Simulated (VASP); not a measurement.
A run of VASP 6.6.1:

The input INCAR:

```
  ALGO = Normal
  EDIFF = 1E-7
  EDIFFG = -0.002
  ENCUT = 520
  GGA = PS
  GGA_COMPAT = False
  IBRION = 2
  ISIF = 2
  ISMEAR = 0
  LASPH = True
  LCHARG = False
  LREAL = False
  LWAVE = False
  NELM = 120
  NELMIN = 4
  NSW = 60
  PREC = Accurate
  SIGMA = 0.02
```

Contents of KPOINTS:

```
k-points
0
Gamma
  6 6 6
```

POSCAR

```
MgS
1.0
    0.0000000000      2.5652979395      2.6054028669
    2.5652979395      0.0000000000      2.6054028669
    2.5652979395      2.5652979395      0.0000000000
Mg S
1 1
Direct
    0.0000000000      0.0000000000      0.0000000000
    0.5000000000      0.5000000000      0.5000000000
```

Potentials or basis: VASP PAW PBE potentials, release 64 (Mg, S).

Launch:

```console
$ cat potpaw_PBE.64/Mg/POTCAR potpaw_PBE.64/S/POTCAR > POTCAR
$ mpirun -np 1 vasp_std > vasp.out
```

Hardware: 1 thread of Intel(R) Xeon(R) Processor (Emerald Rapids) (shared host).

**Question.** How long does it take, and how much memory?

**Answer.** Wall time 5.6 s on 1 thread of Intel(R) Xeon(R) Processor (Emerald Rapids), on a shared host, peak memory 0.16 GiB. Counts: scf iterations 13, k points 30, ion steps 1.
